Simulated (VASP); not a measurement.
Here is a VASP 6.6.1 calculation.

File POSCAR:

```
Zn2CrCuS4
1.0
    0.0000000000      5.3606004300      0.0000000000
    5.3606004300      0.0000000000      0.0000000000
    2.6803002100      2.6803002100     -5.2916770100
Zn Cr Cu S
2 1 1 4
Direct
    0.7500000000      0.2500000000      0.5000000000
    0.2500000000      0.7500000000      0.5000000000
    0.0000000000      0.0000000000      0.0000000000
    0.5000000000      0.5000000000      0.0000000000
    0.6274500000      0.6274500000      0.2528800000
    0.3725500000      0.8803300000      0.7471200000
    0.1196700000      0.1196700000      0.2528800000
    0.8803300000      0.3725500000      0.7471200000
```

INCAR.step1

```
PREC = Accurate ; ENCUT = 520
ISMEAR = -5 ; SIGMA = 0.1
LREAL = F ; LASPH = T
NELM = 150 ; LMAXMIX = 4
LDAU = T ; LDAUTYPE = 2
LDAUL = -1 2 -1 -1 ; LDAUU = 0 2.84 0 0
LDAUJ = 0 0 0 0 ; GGA = PE
ALGO = Normal ; EDIFF = 1E-4
LWAVE = T ; LCHARG = F
```

File INCAR.step2:

```
PREC = Accurate ; ENCUT = 520
EDIFF = 1E-7 ; ISMEAR = -1
SIGMA = 0.1 ; LREAL = F
LASPH = T ; NELM = 150
ALGO = Normal ; ISIF = 2
LWAVE = F ; LCHARG = F
LMAXMIX = 4 ; LDAU = T
LDAUTYPE = 2 ; LDAUL = -1 2 -1 -1
LDAUU = 0 2.84 0 0 ; LDAUJ = 0 0 0 0
LDAUPRINT = 1 ; METAGGA = R2SCAN
LMIXTAU = T ; LORBIT = 11
ISTART = 1
```

Contents of KPOINTS:

```
Automatic mesh
0
Gamma
  5 5 5
```

Potentials or basis: VASP PAW PBE potentials, release 64 (Zn, Cr_pv, Cu, S).

The run is started by

```bash
$ cat potpaw_PBE.64/Zn/POTCAR potpaw_PBE.64/Cr_pv/POTCAR potpaw_PBE.64/Cu/POTCAR potpaw_PBE.64/S/POTCAR > POTCAR
$ cp INCAR.step1 INCAR
$ mpirun -np 1 vasp_std > vasp.out
$ cp INCAR.step2 INCAR
$ mpirun -np 1 vasp_std > vasp.out
```

What does it give for the band gap on the k mesh?

Zero (an odd number of electrons rules out a gap without spin polarisation).

Predict the largest force.

0.575 eV/Å.

Predict the pressure.

-0.4 GPa.

Forces in eV/Å, atoms in the order of the input:
```
Zn   0.000  0.000  0.000
Zn   0.000  0.000  0.000
Cr   0.000  0.000  0.000
Cu   0.000  0.000  0.000
S    0.004  0.004  0.575
S    0.004 -0.004 -0.575
S   -0.004 -0.004  0.575
S   -0.004  0.004 -0.575
```

Caveat: the PAW data sets were made with another functional, which shifts forces and pressure a little; the run has no spin polarisation; U without spin polarisation on a metal has little footing. Spin polarisation is off, so any magnetic state and its effect on volume and gap are missing.

The r2SCAN+U single point behind this (8 atoms in its input) took 12 min on one MPI rank of Intel Xeon Platinum 8488C (Sapphire Rapids). The host was shared with other jobs, which can slow a run.
